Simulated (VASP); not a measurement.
The system is Li3H2.

```
CELL_PARAMETERS angstrom
3.51983 0.00000 0.00000
-1.75991 3.04826 0.00000
0.00000 0.00000 4.32222
ATOMIC_POSITIONS crystal
Li 0.00000 0.00000 0.74540
Li 0.00000 0.00000 0.25460
Li 0.66667 0.33333 0.00000
H 0.66667 0.33333 0.50000
H 0.33333 0.66667 0.00000
```

The cell was generated, and may not be a known phase.

```yaml
Program: VASP 6.6.1
Task: relaxation of cell and atoms
Functional: PBE
Potentials_or_basis: VASP PAW PBE potentials, release 64 (Li_sv, H)
Cutoff: 750 eV
k_mesh: 5 × 5 × 4
Occupations: gaussian, width 0.2 eV
Spin: no spin polarisation
```

At the start: pressure 7.6 GPa; volume 9.27 Å³/atom.

Task: How do energy, volume and symmetry change on relaxing?

Result: Over 14 steps the energy falls by 364.7 meV/atom and the volume is 9.92 Å³/atom (+7.0 %); space group P-6m2 (No. 187, to 0.1 Å) before and after.

Step by step:
```csv
step,energy change (eV),largest force (eV/Å),pressure (GPa),volume (Å³)
1,0.0000,1.1914,7.64,46.37
2,-0.3508,0.3851,4.07,49.37
3,-0.5723,0.3994,0.73,53.73
4,-0.5139,1.2180,-2.59,62.77
5,-0.9343,0.3911,-3.75,64.62
6,-1.0205,0.7002,-7.65,66.12
7,-1.2613,0.2363,-5.32,65.80
8,-1.3294,0.5565,-6.81,66.26
9,-1.3424,0.4344,-6.09,66.10
10,-1.6160,0.4909,-4.77,57.29
11,-1.6160,0.4907,-4.78,57.32
12,-1.8217,0.0978,0.26,49.27
13,-1.8217,0.0890,0.36,49.15
14,-1.8237,0.0245,0.10,49.60
```

Final structure:
```
CELL_PARAMETERS angstrom
2.91092 0.00000 0.00000
-1.45546 2.52093 0.00000
0.00000 0.00000 6.75929
ATOMIC_POSITIONS crystal
Li 0.00000 0.00000 0.67717
Li 0.00000 0.00000 0.32283
Li 0.66667 0.33333 0.00000
H 0.66667 0.33333 0.50000
H 0.33333 0.66667 0.00000
```

Caveat: the k points lie up to 0.50 Å⁻¹ apart in the final cell, too coarse for converged energies and pressures of a metal; a cell axis changed by over 15 % at a fixed basis, so the end point is rough.

The PBE cell relaxation behind this (5 atoms in its input) took 2 min (wall time) on one MPI rank of Intel Xeon (Emerald Rapids). The command was `mpirun -np 1 vasp_std > vasp.out`. The host was shared with other jobs, which can slow a run.
